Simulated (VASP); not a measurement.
Set up this calculation in VASP 6.6.1, as the native input.

| Item | Value |
| --- | --- |
| Task | single point |
| Functional | PBEsol |
| Potentials or basis | VASP PAW PBE potentials, release 64 (Mn_sv) |
| Cutoff | 680 eV |
| k mesh | 6 × 6 × 6 |
| Occupations | gaussian, width 0.1 eV |
| Spin | no spin polarisation |
| Dipole correction | no |
| Further INCAR settings | ALGO = Normal; EDIFF = 1e-06; NBANDS = 38 |

The structure of Mn lies in POSCAR:

```
Mn
1.0
    2.0978833860     -4.0684783189      0.0000000000
    2.0978833860      4.0684783189      0.0000000000
    0.0000000000      0.0000000000      2.5557016306
Mn
4
Direct
    0.6170612858      0.3829387142      0.5004719817
    0.1170612858      0.8829387142      0.9995280183
    0.3829387142      0.6170612858      0.4995280183
    0.8829387142      0.1170612858      0.0004719817
```

These files were run (other wordings do the same):

INCAR

```
SYSTEM = Mn
PREC = Accurate
ENCUT = 680
EDIFF = 1E-6
ISMEAR = 0
SIGMA = 0.1
LREAL = .FALSE.
LASPH = .TRUE.
NELM = 120
ALGO = Normal
ISIF = 2
LWAVE = .FALSE.
LCHARG = .FALSE.
GGA = PS
NBANDS = 38
GGA_COMPAT = .FALSE.
```

KPOINTS

```
Automatic mesh
0
G
  6 6 6
  0 0 0
```

Potentials or basis: VASP PAW PBE potentials, release 64 (Mn_sv).

Launch:

```console
$ cat potpaw_PBE.64/Mn_sv/POTCAR > POTCAR
$ mpirun -np 1 vasp_std > vasp.out
```

Results of the run:

| Item | Value |
| --- | --- |
| Pressure | -0.6 GPa |
| Largest force | 0.158 eV/Å |
| Band gap on the k mesh | zero (bands 30 and 31 overlap by 1.32 eV) |

Caveat: the k points lie up to 0.41 Å⁻¹ apart, too coarse for converged energies and pressures of a metal; atoms lie so close that the PAW spheres overlap strongly, which falsifies energies and pressures; the PAW data sets were made with another functional, which shifts forces and pressure a little; the run has no spin polarisation.

Run time: 3.5 min on 1 thread of Intel(R) Xeon(R) Platinum 8259CL CPU @ 2.50GHz (Skylake/Cascade Lake) (shared host), peak memory 0.23 GiB.
